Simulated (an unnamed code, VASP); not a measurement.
## One calculation of KBr, two programs

```xyz
2
Lattice="3.9763 -0.0101 0.0000 -0.0101 3.9763 0.0000 0.0000 0.0000 3.9763" Properties=species:S:1:pos:R:3 pbc="T T T"
K     0.0000    0.0000    0.0000
Br    1.9831    1.9831    1.9881
```

Change from the starting cell: shear_xy strain -0.5%.

Alike in both runs: task single point; functional HSE06; k mesh 4 × 4 × 4; no spin polarisation.

|  | VASP | unnamed code |
| --- | --- | --- |
| version | VASP 6.6.1 | unnamed code |
| potentials or method | VASP PAW PBE potentials, release 64 (K_sv, Br) | plane waves, PAW |
| plane-wave cutoff (eV) | 520 | 420 |
| occupations | gaussian, width 0.01 eV | fixed |
| valence electrons in the cell | 16 | 16 |

```tsv
	VASP	unnamed code	unnamed code less VASP
gap on the k mesh at the Fermi level (eV)	5.19	5.19	+0.002
pressure (GPa)	0.5	0.5	-0.02
```

The unnamed code's warnings: stress exchange threshold loose, stress scf threshold loose.

Time and hardware:

|  | VASP | unnamed code |
| --- | --- | --- |
| wall time | not given | 21 s |
| run on | 1 core | 4 threads |
| processor | Intel Xeon Platinum 8375C (Ice Lake) | Arm Neoverse N1 |
| launch command | `mpirun -np 1 vasp_std > vasp.out` | `dft run input.yaml --threads 4 --pin off --max-ram 3686MiB --backend cpu --events-out ev --progress --plain --runs-dir out` |

Each run was timed once on a shared host, so it is rough. A run may also have computed things that aren't shown. The unnamed code was a development build. These times show the scale of the cost.
